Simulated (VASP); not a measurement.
# Ru (P6_3/mmc) in VASP: a series of runs

Ru is run at these levels: PBE; tasks: single point.

Program: VASP 6.6.1. These are calculated values, not measurements. Logs are shortened: lines on timing, memory, paths and dates and some standing lists are left out, and cuts for length are marked.

### 1 The cell of the first run

Symmetry: P6_3/mmc, No. 194, hexagonal system. The conventional cell has a = 2.593 Å, b = 2.593 Å, c = 4.812 Å, α = 90.00°, β = 90.00°, γ = 120.00°. Ru (site symmetry -6m2) has 12 Ru at 2.59 to 2.83 Å within 3.4 Å.

### 2 Single point, PBE

INCAR reads:

```
PREC     = Accurate       # precision mode
ENCUT    = 520            # plane-wave cutoff, eV
EDIFF    = 1E-7           # SCF threshold, eV
ISMEAR   = 0              # smearing method
SIGMA    = 0.15           # smearing width, eV
LREAL    = False          # projectors in reciprocal space
LASPH    = True           # aspherical terms in the spheres
NELM     = 60             # most SCF steps
ALGO     = Fast           # electronic algorithm
ISIF     = 2              # what is computed and relaxed
LWAVE    = False          # write WAVECAR
LCHARG   = False          # write CHGCAR
GGA      = PE             # functional
NBANDS   = 21             # bands
```

KPOINTS reads:

```
regular mesh
0
Gamma
  18 18 10
```

POSCAR reads:

```
Ru
1.0
    2.5929000000      0.0000000000      0.0000000000
   -1.2964500000      2.2455172695      0.0000000000
    0.0000000000      0.0000000000      4.8123000000
Ru
2
Direct
    0.3333333333      0.6666666667      0.2500000000
    0.6666666667      0.3333333333      0.7500000000
```

Potentials or basis: VASP PAW PBE potentials, release 64 (Ru_pv).

Launch:

```bash
$ cat potpaw_PBE.64/Ru_pv/POTCAR > POTCAR
$ mpirun -np 1 vasp_std > vasp.out
```

OUTCAR:

```text
PREC = Accurate
   ENCUT = 520
   EDIFF = 1E-7
   ISMEAR = 0
   LREAL = False
   LASPH = True
   NELM = 60
   ISIF = 2
   GGA = PE

 ion  position               nearest neighbor table
   1  0.333  0.667  0.250-   2 2.83   2 2.83   2 2.83   2 2.83   2 2.83   2 2.83
   2  0.667  0.333  0.750-   1 2.83   1 2.83   1 2.83   1 2.83   1 2.83   1 2.83

  LATTYP: Found a hexagonal cell.
 ALAT       =     2.5929000000
 C/A-ratio  =     1.8559527942

  Lattice vectors:

 A1 = (   2.5929000000,   0.0000000000,   0.0000000000)
 A2 = (  -1.2964500000,   2.2455172695,   0.0000000000)
 A3 = (   0.0000000000,   0.0000000000,   4.8123000000)

Analysis of symmetry for initial positions (statically):
=====================================================================
 Subroutine PRICEL returns:
 Original cell was already a primitive cell.

 Routine SETGRP: Setting up the symmetry group for a
 hexagonal supercell.

 Subroutine GETGRP returns: Found 24 space group operations
 (whereof 12 operations were pure point group operations)
 out of a pool of 24 trial point group operations.

The static configuration has the point symmetry D_3d.
 The point group associated with its full space group is D_6h.

Analysis of symmetry for dynamics (positions and initial velocities):
=====================================================================
 Subroutine PRICEL returns:
 Original cell was already a primitive cell.

 Routine SETGRP: Setting up the symmetry group for a
 hexagonal supercell.

 Subroutine GETGRP returns: Found 24 space group operations
 (whereof 12 operations were pure point group operations)
 out of a pool of 24 trial point group operations.

The dynamic configuration has the point symmetry D_3d.
 The point group associated with its full space group is D_6h.

 Subroutine INISYM returns: Found 24 space group operations
 (whereof 12 operations are pure point group operations),
 and found     1 'primitive' translations

----------------------------------------------------------------------------------------

                                     Primitive cell

  volume of cell :      28.0191

  direct lattice vectors                    reciprocal lattice vectors
     2.592900000  0.000000000  0.000000000     0.385668556  0.222665845  0.000000000
    -1.296450000  2.245517270  0.000000000     0.000000000  0.445331690  0.000000000
     0.000000000  0.000000000  4.812300000     0.000000000  0.000000000  0.207800844

  length of vectors
     2.592900000  2.592900000  4.812300000     0.445331690  0.445331690  0.207800844

  position of ions in fractional coordinates (direct lattice)
     0.333333333  0.666666667  0.250000000
     0.666666667  0.333333333  0.750000000

  ion indices of the primitive-cell ions
   primitive index   ion index
                 1           1
                 2           2

----------------------------------------------------------------------------------------

 KPOINTS: regular mesh

Automatic generation of k-mesh.
 Grid dimensions read from file:
 generate k-points for:   18   18   10

 Generating k-lattice:

  Cartesian coordinates                     Fractional coordinates (reciprocal lattice)
     0.021426031  0.012370325  0.000000000     0.055555556  0.000000000  0.000000000
     0.000000000  0.024740649  0.000000000     0.000000000  0.055555556  0.000000000
     0.000000000  0.000000000  0.020780084     0.000000000  0.000000000  0.100000000

  Length of vectors
     0.024740649  0.024740649  0.020780084

  Shift w.r.t. Gamma in fractional coordinates (k-lattice)
     0.000000000  0.000000000  0.000000000

 Subroutine IBZKPT returns following result:
 ===========================================

 Found    222 irreducible k-points:

 Following reciprocal coordinates:
            Coordinates               Weight
  0.000000  0.000000  0.000000      1.000000
  0.055556  0.000000  0.000000      6.000000
  0.111111  0.000000  0.000000      6.000000
  0.166667  0.000000  0.000000      6.000000
  0.222222 -0.000000  0.000000      6.000000
  0.277778  0.000000  0.000000      6.000000
[... 16 lines left out ...]
  0.333333  0.111111  0.000000     12.000000
  0.388889  0.111111  0.000000     12.000000
 [... further k-points ...]
   k-points           NKPTS =    222   k-points in BZ     NKDIM =    222   number of bands    NBANDS=     21
   number of dos      NEDOS =    301   number of ions     NIONS =      2
   total plane-waves  NPLWV =  14400
   dimension x,y,z NGX =    20 NGY =   20 NGZ =   36
   dimension x,y,z NGXF=    40 NGYF=   40 NGZF=   72
   ions per type =               2
   NGX,Y,Z   is equivalent  to a cutoff of  12.82, 12.82, 12.44 a.u.
   NGXF,Y,Z  is equivalent  to a cutoff of  25.65, 25.65, 24.87 a.u.
 SYSTEM =  unknown system
   PREC   = accura    normal or accurate (medium, high low for compatibility)
   ISTART =      0    job   : 0-new  1-cont  2-samecut
   ICHARG =      2    charge: 1-file 2-atom 10-const
   ISPIN  =      1    spin polarized calculation?
   LNONCOLLINEAR =      F non collinear calculations
   LSORBIT =      F    spin-orbit coupling
   LASPH  =      T    aspherical Exc in radial PAW
   ENCUT  =  520.0 eV  38.22 Ry    6.18 a.u.   4.82  4.82  8.95*2*pi/ulx,y,z
   NELM   =     60;   NELMIN=  2; NELMDL= -5     # of ELM steps
   EDIFF  = 0.1E-06   stopping-criterion for ELM
   LREAL  =      F    real-space projection
   EDIFFG = 0.1E-05   stopping-criterion for IOM
   NSW    =      0    number of steps for IOM
   IBRION =     -1    ionic relax: 0-MD 1-quasi-New 2-CG
   NFREE  =      0    steps in history (QN), initial steepest desc. (CG)
   ISIF   =      2    stress and relaxation
   ISYM   =      2    0-nonsym 1-usesym 2-fastsym
   POTIM  = 0.5000    time-step for ionic-motion
   TEBEG  =    0.0;   TEEND  =   0.0 temperature during run
   PSTRESS=    0.0 pullay stress
   NELECT =      28.0000    total number of electrons
   NUPDOWN=      -1.0000    fix difference up-down
   EMIN   =  10.00;   EMAX   =-10.00  energy-range for DOS
   EFERMI =   0.00;   METHOD = LEGACY
   ISMEAR =     0;   SIGMA  =   0.15  broadening in eV -4-tet -1-fermi 0-gaus
   EFERMI_NEDOS =   21; number of points for ismear=-14 and -15
   IALGO  =     68    algorithm
   IMIX   =      4    mixing-type and parameters
     AMIX     =   0.40;   BMIX     =  1.00
     AMIX_MAG =   1.60;   BMIX_MAG =  1.00
  volume/ion in A,a.u.               =      14.01        94.54
  Fermi-wavevector in a.u.,A,eV,Ry     =   1.636726  3.092963 36.448251  2.678871
  Thomas-Fermi vector in A             =   2.727984
   LORBIT       =      0    0 simple, 1 ext, 2 COOP (PROOUT), +10 PAW based schemes
   GGA     = PE    functional components
   LHFCALC =     F    Hartree Fock is set to
   AEXX    =    0.0000 exact exchange contribution
   IVDW    =     0    specifies the selected vdW correction
   LEPSILON=     F    determine dielectric tensor
   LRPA    =     F    only Hartree local field effects (RPA)
 non-spin polarized calculation
 RMM-DIIS sequential band-by-band and
 Gauss-broadening in eV      SIGMA  =   0.15
  energy-cutoff  :      520.00
  volume of cell :       28.02
 maximum number of plane-waves:       774
 NGX is ok and might be reduce to    20

 number of electron      28.0000005 magnetization

 Free energy of the ion-electron system (eV)
  ---------------------------------------------------
  ext. energy  EPLUGINS =         0.00000000
  ---------------------------------------------------
  free energy    TOTEN  =       -17.82638864 eV

  energy without entropy =      -17.80162381  energy(sigma->0) =      -17.81400623

 E-fermi :  12.3101     XC(G=0): -13.9042

 val. band max:       12.3009424435   @ k =   0.4444  -0.0000   0.4000
 cond. band min:      12.3170090581   @ k =   0.2222   0.0556   0.2000
 fundamental gap:      0.0160666146
 Fermi energy:        12.3101463450

 k-point     1 :       0.0000    0.0000    0.0000
  band No.  band energies     occupation
      1     -31.0283      2.00000
      2     -30.3547      2.00000
      3     -30.1682      2.00000
      4     -30.1682      2.00000
      5     -30.1082      2.00000
      6     -30.1082      2.00000
[... 13 lines left out ...]
     20      22.8385      0.00000
     21      22.8391      0.00000

 k-point     2 :       0.0556    0.0000    0.0000
  band No.  band energies     occupation
      1     -31.0189      2.00000
      2     -30.3544      2.00000
      3     -30.2027      2.00000
      4     -30.1773      2.00000
      5     -30.1430      2.00000
      6     -30.1150      2.00000
[... 13 lines left out ...]
     20      22.8384      0.00000
     21      22.8390      0.00000

 k-point     3 :       0.1111    0.0000    0.0000
  band No.  band energies     occupation
      1     -30.9914      2.00000
      2     -30.3541      2.00000
      3     -30.3015      2.00000
      4     -30.2424      2.00000
      5     -30.2030      2.00000
      6     -30.1349      2.00000
[... 13 lines left out ...]
     20      22.8384      0.00000
     21      22.8390      0.00000

 k-point     4 :       0.1667    0.0000    0.0000
  band No.  band energies     occupation
      1     -30.9481      2.00000
      2     -30.4519      2.00000
      3     -30.3922      2.00000
      4     -30.3547      2.00000
      5     -30.2418      2.00000
      6     -30.1657      2.00000
[... 13 lines left out ...]
     20      22.8384      0.00000
     21      22.8389      0.00000

 k-point     5 :       0.2222   -0.0000    0.0000
  band No.  band energies     occupation
      1     -30.8922      2.00000
      2     -30.6347      2.00000
      3     -30.5720      2.00000
      4     -30.3579      2.00000
      5     -30.2886      2.00000
      6     -30.2038      2.00000
[... 13 lines left out ...]
     20      22.8384      0.00000
     21      22.8388      0.00000
[... 382 lines left out ...]
     20      22.8382      0.00000
     21      22.8386      0.00000

 k-point    22 :       0.2778    0.1111    0.0000
  band No.  band energies     occupation
      1     -30.9942      2.00000
      2     -30.9341      2.00000
      3     -30.7443      2.00000
      4     -30.4424      2.00000
      5     -30.3825      2.00000
      6     -30.3534      2.00000
[... 13 lines left out ...]
     20      22.8378      0.00000
     21      24.7100      0.00000

 k-point    23 :       0.3333    0.1111    0.0000
  band No.  band energies     occupation
      1     -31.1219      2.00000
      2     -31.0487      2.00000
      3     -30.6844      2.00000
      4     -30.4909      2.00000
      5     -30.4015      2.00000
      6     -30.3926      2.00000
[... 13 lines left out ...]
     20      22.8372      0.00000
     21      23.2989      0.00000

 k-point    24 :       0.3889    0.1111    0.0000
  band No.  band energies     occupation
      1     -31.2045      2.00000
      2     -31.1229      2.00000
      3     -30.6379      2.00000
      4     -30.5223      2.00000
      5     -30.4213      2.00000
      6     -30.4182      2.00000
[... 13 lines left out ...]
     20      23.2404      0.00000
     21      25.7606      0.00000

 [... further k-points ...]
[... 5 lines left out ...]
  --------------------------------------------------------------------------------------
  -------------------------------------------------------------------------------------
  Total        4.2334181      4.2334181     -7.0188591      0.0000000      0.0000000      0.0000000
  in kB      242.0732985    242.0732985   -401.3490557      0.0000000      0.0000000      0.0000000
  external PRESSURE =      27.5991804 kB  Pullay stress =       0.0000000 kB

 VOLUME and BASIS-vectors are now :
 -----------------------------------------------------------------------------
  energy-cutoff  :      520.00
  volume of cell :       28.02
      direct lattice vectors                 reciprocal lattice vectors
     2.592900000  0.000000000  0.000000000     0.385668556  0.222665845  0.000000000
    -1.296450000  2.245517270  0.000000000     0.000000000  0.445331690  0.000000000
     0.000000000  0.000000000  4.812300000     0.000000000  0.000000000  0.207800844

 POSITION                                       TOTAL-FORCE (eV/Angst)
 -----------------------------------------------------------------------------------
     -0.00000      1.49701      1.20307        -0.000000     -0.000000      0.000000
      1.29645      0.74851      3.60922         0.000000      0.000000      0.000000
 -----------------------------------------------------------------------------------
    total drift:                                0.000000     -0.000000      0.000000

  FREE ENERGIE OF THE ION-ELECTRON SYSTEM (eV)
  ---------------------------------------------------
  free  energy   TOTEN  =       -17.8263886420 eV

  energy  without entropy=      -17.8016238108  energy(sigma->0) =      -17.81400623
```

Wall time 67 s (1 thread of Intel Xeon Platinum 8488C (Sapphire Rapids), shared host); peak memory 0.22 GiB.

What came out:

```
Free energy            : -17.8264 eV
Pressure               : 2.8 GPa
Band gap on the k mesh : zero (bands 14 and 15 overlap by 2.27 eV)
```

Stress tensor (GPa, compression positive):
```
 24.21   0.00   0.00
  0.00  24.21   0.00
  0.00   0.00 -40.13
```

Caveat: the stress differs along the axes, from -40 to 24 GPa.

### 3 Single point, PBE

This run uses another cell than the first one, of 14.18 Å³/atom.

INCAR reads:

```
PREC = Accurate
ENCUT = 520
EDIFF = 1E-6
ISMEAR = 0
SIGMA = 0.15
LREAL = F
LASPH = T
NELM = 60
ALGO = Fast
ISIF = 2
LWAVE = F
LCHARG = F
GGA = PE
NBANDS = 21
```

KPOINTS is that of step 2.

POSCAR reads:

```
Ru
1.0
    2.6563000000      0.0000000000      0.0000000000
   -1.3281500000      2.3004232801      0.0000000000
    0.0000000000      0.0000000000      4.6404000000
Ru
2
Direct
    0.3333333333      0.6666666667      0.2500000000
    0.6666666667      0.3333333333      0.7500000000
```

Potentials or basis: VASP PAW PBE potentials, release 64 (Ru_pv).

Launch:

```bash
$ cat potpaw_PBE.64/Ru_pv/POTCAR > POTCAR
$ mpirun -np 1 vasp_std > vasp.out
```

Wall time 61 s (1 thread of Intel Xeon Platinum 8488C (Sapphire Rapids), shared host); peak memory 0.22 GiB.

Results (log left out):

| Quantity | Value |
| --- | --- |
| Free energy | -18.2035 eV |
| Pressure | -6.1 GPa |
| Band gap on the k mesh | zero (bands 14 and 15 overlap by 2.66 eV) |

Stress tensor (GPa, compression positive):
```
  7.82   0.00   0.00
  0.00   7.82   0.00
  0.00   0.00 -34.09
```

Levels at points of the mesh, in eV from the Fermi level:
```
           k point  band 10  band 11  band 12  band 13  band 14  band 15  band 16  band 17  band 18  band 19
(0.00, 0.00, 0.00)    -2.38    -2.38    -1.94    -1.94    -0.61    -0.61     0.23     1.13     1.13     8.40
(0.50, 0.00, 0.00)    -2.52    -2.16    -1.84    -1.38     1.39     1.89     2.11     4.01     6.05    10.50
(0.00, 0.00, 0.50)    -3.07    -2.37    -2.37    -2.37    -2.37     0.53     0.53     0.53     0.53    10.50
(0.50, 0.00, 0.50)    -4.58    -0.67    -0.67     0.43     0.43     2.01     2.01     3.27     3.27    10.30
```

Caveat: the stress differs along the axes, from -34 to 8 GPa.

(Continued in part 2 of 2.)
